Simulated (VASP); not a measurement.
# PbS2 (Fm-3m) in VASP: settings compared

The runs below take PbS2 through single point, with r2SCAN+rVV10, PBEsol.

All numbers are computed with VASP 6.6.1; they aren't measurements. Logs are shortened: lines on timing, memory, paths and dates and some standing lists are left out, and cuts for length are marked.

## 1. The cell of the first run

The structure is cubic, space group Fm-3m (No. 225). Conventional cell: a = 6.688 Å, b = 6.688 Å, c = 6.688 Å, α = 90.00°, β = 90.00°, γ = 90.00°. Pb (site symmetry m-3m) has 8 S at 2.90 Å within 3.8 Å. Within 3.8 Å of S (site symmetry -43m) lie 4 Pb at 2.90 Å and 6 S at 3.34 Å.

## 2. Single point, r2SCAN+rVV10

Input file POSCAR:

```
PbS2
1.0
    0.0000000000      3.3438561287      3.3438561287
    3.3438561287      0.0000000000      3.3438561287
    3.3438561287      3.3438561287      0.0000000000
Pb S
1 2
Direct
    0.0000000000      0.0000000000      0.0000000000
    0.7500000000      0.7500000000      0.7500000000
    0.2500000000      0.2500000000      0.2500000000
```

Input file INCAR.step1:

```
SYSTEM = PbS2
PREC = Accurate
ENCUT = 550
ISMEAR = -1
SIGMA = 0.03
LREAL = .False.
LASPH = .True.
NELM = 120
NBANDS = 20
GGA = PE
ALGO = Normal
EDIFF = 1E-5
LWAVE = .True.
LCHARG = .False.
GGA_COMPAT = .False.
```

Input file INCAR.step2:

```
SYSTEM = PbS2
PREC = Accurate
ENCUT = 550
EDIFF = 1E-6
ISMEAR = -1
SIGMA = 0.03
LREAL = .False.
LASPH = .True.
NELM = 120
ALGO = Normal
ISIF = 2
LWAVE = .False.
LCHARG = .True.
METAGGA = R2SCAN
LMIXTAU = .True.
LUSE_VDW = .True.
IVDW_NL = 2
BPARAM = 11.95
CPARAM = 0.0093
LELF = .True.
LVHAR = .True.
NBANDS = 20
ISTART = 1
GGA_COMPAT = .False.
```

Input file KPOINTS:

```
regular mesh
0
Gamma
  8 8 8
  0 0 0
```

Potentials or basis: VASP PAW PBE potentials, release 64 (Pb_d, S).

Launch:

```sh
$ cat potpaw_PBE.64/Pb_d/POTCAR potpaw_PBE.64/S/POTCAR > POTCAR
$ cp INCAR.step1 INCAR
$ mpirun -np 1 vasp_std > vasp.out
$ cp INCAR.step2 INCAR
$ mpirun -np 1 vasp_std > vasp.out
```

OUTCAR:

```text
SYSTEM = PbS2
   PREC = Accurate
   ENCUT = 550
   EDIFF = 1E-6
   ISMEAR = -1
   LREAL = .False.
   LASPH = .True.
   NELM = 120
   ISIF = 2
   METAGGA = R2SCAN
   IVDW_NL = 2
   BPARAM = 11.95
   ISTART = 1

 ion  position               nearest neighbor table
   1  0.000  0.000  0.000-   2 2.90   2 2.90   2 2.90   2 2.90   3 2.90   3 2.90   3 2.90   3 2.90

   2  0.750  0.750  0.750-   1 2.90   1 2.90   1 2.90   1 2.90
   3  0.250  0.250  0.250-   1 2.90   1 2.90   1 2.90   1 2.90

  LATTYP: Found a face centered cubic cell.
 ALAT       =     6.6877122574

  Lattice vectors:

 A1 = (   0.0000000000,   3.3438561287,   3.3438561287)
 A2 = (   3.3438561287,   0.0000000000,   3.3438561287)
 A3 = (   3.3438561287,   3.3438561287,   0.0000000000)

Analysis of symmetry for initial positions (statically):
=====================================================================
 Subroutine PRICEL returns:
 Original cell was already a primitive cell.

 Routine SETGRP: Setting up the symmetry group for a
 face centered cubic supercell.

 Subroutine GETGRP returns: Found 48 space group operations
 (whereof 48 operations were pure point group operations)
 out of a pool of 48 trial point group operations.

The static configuration has the point symmetry O_h .

Analysis of symmetry for dynamics (positions and initial velocities):
=====================================================================
 Subroutine PRICEL returns:
 Original cell was already a primitive cell.

 Routine SETGRP: Setting up the symmetry group for a
 face centered cubic supercell.

 Subroutine GETGRP returns: Found 48 space group operations
 (whereof 48 operations were pure point group operations)
 out of a pool of 48 trial point group operations.

The dynamic configuration has the point symmetry O_h .

 Subroutine INISYM returns: Found 48 space group operations
 (whereof 48 operations are pure point group operations),
 and found     1 'primitive' translations

----------------------------------------------------------------------------------------

                                     Primitive cell

  volume of cell :      74.7778

  direct lattice vectors                    reciprocal lattice vectors
     0.000000000  3.343856129  3.343856129    -0.149527964  0.149527964  0.149527964
     3.343856129  0.000000000  3.343856129     0.149527964 -0.149527964  0.149527964
     3.343856129  3.343856129  0.000000000     0.149527964  0.149527964 -0.149527964

  length of vectors
     4.728926688  4.728926688  4.728926688     0.258990031  0.258990031  0.258990031

  position of ions in fractional coordinates (direct lattice)
     0.000000000  0.000000000  0.000000000
     0.750000000  0.750000000  0.750000000
     0.250000000  0.250000000  0.250000000

  ion indices of the primitive-cell ions
   primitive index   ion index
                 1           1
                 2           2
                 3           3

----------------------------------------------------------------------------------------

 KPOINTS: regular mesh

Automatic generation of k-mesh.
 Grid dimensions read from file:
 generate k-points for:    8    8    8

 Generating k-lattice:

  Cartesian coordinates                     Fractional coordinates (reciprocal lattice)
    -0.018690996  0.018690996  0.018690996     0.125000000  0.000000000  0.000000000
     0.018690996 -0.018690996  0.018690996     0.000000000  0.125000000  0.000000000
     0.018690996  0.018690996 -0.018690996     0.000000000  0.000000000  0.125000000

  Length of vectors
     0.032373754  0.032373754  0.032373754

  Shift w.r.t. Gamma in fractional coordinates (k-lattice)
     0.000000000  0.000000000  0.000000000

 Subroutine IBZKPT returns following result:
 ===========================================

 Found     29 irreducible k-points:

 Following reciprocal coordinates:
            Coordinates               Weight
  0.000000  0.000000  0.000000      1.000000
  0.125000  0.000000  0.000000      8.000000
  0.250000  0.000000  0.000000      8.000000
  0.375000  0.000000  0.000000      8.000000
  0.500000  0.000000  0.000000      4.000000
  0.125000  0.125000  0.000000      6.000000
[... 16 lines left out ...]
  0.500000  0.250000  0.125000     48.000000
 -0.375000  0.250000  0.125000     24.000000
 [... further k-points ...]
   k-points           NKPTS =     29   k-points in BZ     NKDIM =     29   number of bands    NBANDS=     20
   number of dos      NEDOS =    301   number of ions     NIONS =      3
   total plane-waves  NPLWV =  46656
   dimension x,y,z NGX =    36 NGY =   36 NGZ =   36
   dimension x,y,z NGXF=    72 NGYF=   72 NGZF=   72
   ions per type =               1   2
   NGX,Y,Z   is equivalent  to a cutoff of  12.66, 12.66, 12.66 a.u.
   NGXF,Y,Z  is equivalent  to a cutoff of  25.31, 25.31, 25.31 a.u.
 SYSTEM =  PbS2
   PREC   = accura    normal or accurate (medium, high low for compatibility)
   ISTART =      1    job   : 0-new  1-cont  2-samecut
   ICHARG =      0    charge: 1-file 2-atom 10-const
   ISPIN  =      1    spin polarized calculation?
   LNONCOLLINEAR =      F non collinear calculations
   LSORBIT =      F    spin-orbit coupling
   LASPH  =      T    aspherical Exc in radial PAW
   ENCUT  =  550.0 eV  40.42 Ry    6.36 a.u.   9.04  9.04  9.04*2*pi/ulx,y,z
   NELM   =    120;   NELMIN=  2; NELMDL=  0     # of ELM steps
   EDIFF  = 0.1E-05   stopping-criterion for ELM
   LREAL  =      F    real-space projection
   EDIFFG = 0.1E-04   stopping-criterion for IOM
   NSW    =      0    number of steps for IOM
   IBRION =     -1    ionic relax: 0-MD 1-quasi-New 2-CG
   NFREE  =      0    steps in history (QN), initial steepest desc. (CG)
   ISIF   =      2    stress and relaxation
   ISYM   =      2    0-nonsym 1-usesym 2-fastsym
   POTIM  = 0.5000    time-step for ionic-motion
   TEBEG  =    0.0;   TEEND  =   0.0 temperature during run
   PSTRESS=    0.0 pullay stress
   NELECT =      26.0000    total number of electrons
   NUPDOWN=      -1.0000    fix difference up-down
   EMIN   =  10.00;   EMAX   =-10.00  energy-range for DOS
   EFERMI =   0.00;   METHOD = LEGACY
   ISMEAR =    -1;   SIGMA  =   0.03  broadening in eV -4-tet -1-fermi 0-gaus
   EFERMI_NEDOS =   21; number of points for ismear=-14 and -15
   IALGO  =     38    algorithm
   IMIX   =      4    mixing-type and parameters
     AMIX     =   0.40;   BMIX     =  1.00
     AMIX_MAG =   1.60;   BMIX_MAG =  1.00
  volume/ion in A,a.u.               =      24.93       168.21
  Fermi-wavevector in a.u.,A,eV,Ry     =   1.151176  2.175407 18.030522  1.325206
  Thomas-Fermi vector in A             =   2.287835
   LORBIT       =      0    0 simple, 1 ext, 2 COOP (PROOUT), +10 PAW based schemes
   METAGGA = R2SCAN    functional components
   LHFCALC =     F    Hartree Fock is set to
   AEXX    =    0.0000 exact exchange contribution
   IVDW_NL    =     2    kernel type
   BPARAM     =11.9500
   IVDW    =     0    specifies the selected vdW correction
   LEPSILON=     F    determine dielectric tensor
   LRPA    =     F    only Hartree local field effects (RPA)
 non-spin polarized calculation
  energy-cutoff  :      550.00
  volume of cell :       74.78
 maximum number of plane-waves:      2209
   NGX = 19   NGY = 19   NGZ = 19

 number of electron      25.9999999 magnetization

 Free energy of the ion-electron system (eV)
  ---------------------------------------------------
  ext. energy  EPLUGINS =         0.00000000
  ---------------------------------------------------
  free energy    TOTEN  =       -70.87208200 eV

  energy without entropy =      -70.85716815  energy(sigma->0) =      -70.86462508

 E-fermi :   4.1120     XC(G=0): -10.0927

 val. band max:        4.1026982152   @ k =  -0.2500   0.3750   0.1250
 cond. band min:       4.1197442475   @ k =   0.5000   0.3750   0.0000
 fundamental gap:      0.0170460324
 Fermi energy:         4.1120000440

 k-point     1 :       0.0000    0.0000    0.0000
  band No.  band energies     occupation
      1     -12.5942      2.00000
      2     -12.5942      2.00000
      3     -12.5942      2.00000
      4     -12.5271      2.00000
      5     -12.5271      2.00000
      6      -9.9290      2.00000
[... 12 lines left out ...]
     19      11.7062      0.00000
     20      11.7342      0.00000

 k-point     2 :       0.1250    0.0000    0.0000
  band No.  band energies     occupation
      1     -12.6037      2.00000
      2     -12.5915      2.00000
      3     -12.5915      2.00000
      4     -12.5270      2.00000
      5     -12.5270      2.00000
      6      -9.8165      2.00000
[... 12 lines left out ...]
     19      12.0088      0.00000
     20      12.2887      0.00000

 k-point     3 :       0.2500    0.0000    0.0000
  band No.  band energies     occupation
      1     -12.6283      2.00000
      2     -12.5855      2.00000
      3     -12.5855      2.00000
      4     -12.5262      2.00000
      5     -12.5262      2.00000
      6      -9.4823      2.00000
[... 12 lines left out ...]
     19      12.8010      0.00000
     20      13.2073      0.00000

 k-point     4 :       0.3750    0.0000    0.0000
  band No.  band energies     occupation
      1     -12.6550      2.00000
      2     -12.5804      2.00000
      3     -12.5804      2.00000
      4     -12.5245      2.00000
      5     -12.5245      2.00000
      6      -8.9532      2.00000
[... 12 lines left out ...]
     19      13.5786      0.00000
     20      13.5786      0.00000

 k-point     5 :       0.5000    0.0000    0.0000
  band No.  band energies     occupation
      1     -12.6665      2.00000
      2     -12.5786      2.00000
      3     -12.5786      2.00000
      4     -12.5234      2.00000
      5     -12.5234      2.00000
      6      -8.3439      2.00000
[... 12 lines left out ...]
     19      13.5038      0.00000
     20      13.5038      0.00000

 k-point     6 :       0.1250    0.1250    0.0000
  band No.  band energies     occupation
      1     -12.6096      2.00000
      2     -12.5890      2.00000
      3     -12.5890      2.00000
      4     -12.5286      2.00000
      5     -12.5256      2.00000
      6      -9.7813      2.00000
[... 12 lines left out ...]
     19      12.2699      0.00000
     20      12.5162      0.00000

 k-point     7 :       0.2500    0.1250    0.0000
  band No.  band energies     occupation
      1     -12.6274      2.00000
      2     -12.5861      2.00000
      3     -12.5829      2.00000
      4     -12.5295      2.00000
      5     -12.5241      2.00000
      6      -9.5272      2.00000
[... 12 lines left out ...]
     19      12.9570      0.00000
     20      13.2927      0.00000
[... 277 lines left out ...]
 k-point    20 :      -0.3750    0.3750    0.0000
  band No.  band energies     occupation
      1     -12.6658      2.00000
      2     -12.5936      2.00000
      3     -12.5626      2.00000
      4     -12.5337      2.00000
      5     -12.5209      2.00000
      6      -8.2671      2.00000
[... 12 lines left out ...]
     19      13.8991      0.00000
     20      14.7282      0.00000

 k-point    21 :       0.5000    0.5000    0.0000
  band No.  band energies     occupation
      1     -12.6996      2.00000
      2     -12.5578      2.00000
      3     -12.5578      2.00000
      4     -12.5383      2.00000
      5     -12.5168      2.00000
      6      -8.5456      2.00000
[... 12 lines left out ...]
     19      12.7427      0.00000
     20      14.1656      0.00000

 k-point    22 :       0.3750    0.2500    0.1250
  band No.  band energies     occupation
      1     -12.6414      2.00000
      2     -12.5870      2.00000
      3     -12.5773      2.00000
      4     -12.5306      2.00000
      5     -12.5227      2.00000
      6      -9.2185      2.00000
[... 12 lines left out ...]
     19      12.9254      0.00000
     20      13.9904      0.00000

 k-point    23 :       0.5000    0.2500    0.1250
  band No.  band energies     occupation
      1     -12.6477      2.00000
      2     -12.5985      2.00000
      3     -12.5714      2.00000
      4     -12.5298      2.00000
      5     -12.5227      2.00000
      6      -8.7381      2.00000
[... 12 lines left out ...]
     19      13.7035      0.00000
     20      14.4276      0.00000

 k-point    24 :      -0.3750    0.2500    0.1250
  band No.  band energies     occupation
      1     -12.6484      2.00000
      2     -12.6057      2.00000
      3     -12.5692      2.00000
      4     -12.5288      2.00000
      5     -12.5232      2.00000
      6      -8.1991      2.00000
[... 12 lines left out ...]
     19      14.0742      0.00000
     20      14.7133      0.00000

 [... further k-points ...]

------------------------ aborting loop because EDIFF is reached ----------------------------------------

  FORCE on cell =-STRESS in cart. coord.  units (eV):
  Direction    XX          YY          ZZ          XY          YZ          ZX
  --------------------------------------------------------------------------------------
  -------------------------------------------------------------------------------------
  Total        0.0696320      0.0696320      0.0696320      0.0000000      0.0000000      0.0000000
  in kB        1.4919234      1.4919234      1.4919234      0.0000000      0.0000000      0.0000000
  external PRESSURE =       1.4919234 kB  Pullay stress =       0.0000000 kB

 VOLUME and BASIS-vectors are now :
 -----------------------------------------------------------------------------
  energy-cutoff  :      550.00
  volume of cell :       74.78
      direct lattice vectors                 reciprocal lattice vectors
     0.000000000  3.343856129  3.343856129    -0.149527964  0.149527964  0.149527964
     3.343856129  0.000000000  3.343856129     0.149527964 -0.149527964  0.149527964
     3.343856129  3.343856129  0.000000000     0.149527964  0.149527964 -0.149527964

 POSITION                                       TOTAL-FORCE (eV/Angst)
 -----------------------------------------------------------------------------------
      0.00000      0.00000      0.00000         0.000000      0.000000      0.000000
      5.01578      5.01578      5.01578        -0.000000     -0.000000     -0.000000
      1.67193      1.67193      1.67193         0.000000      0.000000      0.000000
 -----------------------------------------------------------------------------------
    total drift:                               -0.000000      0.000000      0.000000

  FREE ENERGIE OF THE ION-ELECTRON SYSTEM (eV)
  ---------------------------------------------------
  free  energy   TOTEN  =       -70.8720820002 eV

  energy  without entropy=      -70.8571681498  energy(sigma->0) =      -70.86462508
```

It took 6 min on 1 thread of Intel Xeon (Emerald Rapids), shared host; peak memory 0.41 GiB.

Results:

* Free energy: -70.8721 eV
* Pressure: 0.1 GPa
* Band gap on the k mesh: zero (bands 13 and 14 overlap by 1.39 eV)

Levels at points of the mesh, in eV from the Fermi level:
```tsv
k point	band 11	band 12	band 13	band 14	band 15	band 16
(0.00, 0.00, 0.00)	-2.35	-1.12	-1.12	-1.12	3.03	3.03
(0.50, 0.00, 0.00)	-2.58	-1.64	-1.64	0.88	5.30	5.30
(0.50, 0.50, 0.00)	-1.01	0.20	0.20	0.46	4.18	6.86
```

Caveat: the PAW data sets were made with another functional, which shifts forces and pressure a little; spin-orbit coupling is left out, which moves the levels of the heavy elements.

## 3. Single point, PBEsol

This run uses another cell than the first one, of 24.58 Å³/atom.

Input file INCAR:

```
SYSTEM = PbS2
ALGO = Normal
EDIFF = 1E-6
ENCUT = 500
GGA = PS
GGA_COMPAT = .FALSE.
ISIF = 2
ISMEAR = -1
LASPH = .TRUE.
LCHARG = .TRUE.
LELF = .TRUE.
LREAL = .FALSE.
LVHAR = .TRUE.
LWAVE = .FALSE.
NBANDS = 20
NELM = 120
PREC = Accurate
SIGMA = 0.03
```

Input file KPOINTS:

```
k-points
0
G
  6 6 6
  0 0 0
```

Input file POSCAR:

```
PbS2
1.0
    0.0000000000      3.3282497639      3.3282497639
    3.3282497639      0.0000000000      3.3282497639
    3.3282497639      3.3282497639      0.0000000000
Pb S
1 2
Direct
    0.0000000000      0.0000000000      0.0000000000
    0.7500000000      0.7500000000      0.7500000000
    0.2500000000      0.2500000000      0.2500000000
```

Potentials or basis: VASP PAW PBE potentials, release 64 (Pb_d, S).

Launch:

```sh
$ cat potpaw_PBE.64/Pb_d/POTCAR potpaw_PBE.64/S/POTCAR > POTCAR
$ mpirun -np 1 vasp_std > vasp.out
```

It took 23 s on 1 thread of Intel Xeon 8481C, shared host; peak memory 0.2 GiB.

Results (log left out):

```yaml
Free_energy: -11.9479 eV
Pressure: 0.0 GPa
Band_gap_on_the_k_mesh: zero (bands 13 and 14 overlap by 1.39 eV)
```

Levels at points of the mesh, in eV from the Fermi level:
```
           k point  band 11  band 12  band 13  band 14  band 15  band 16
(0.00, 0.00, 0.00)    -2.31    -1.12    -1.12    -1.12     2.66     2.66
(0.50, 0.00, 0.00)    -2.59    -1.62    -1.62     0.84     4.89     4.89
(0.50, 0.50, 0.00)    -1.07     0.23     0.23     0.48     3.67     6.42
```

Caveat: the PAW data sets were made with another functional, which shifts forces and pressure a little; spin-orbit coupling is left out, which moves the levels of the heavy elements.

The gap in the log of VASP goes by the Fermi energy; the results here count the filled bands.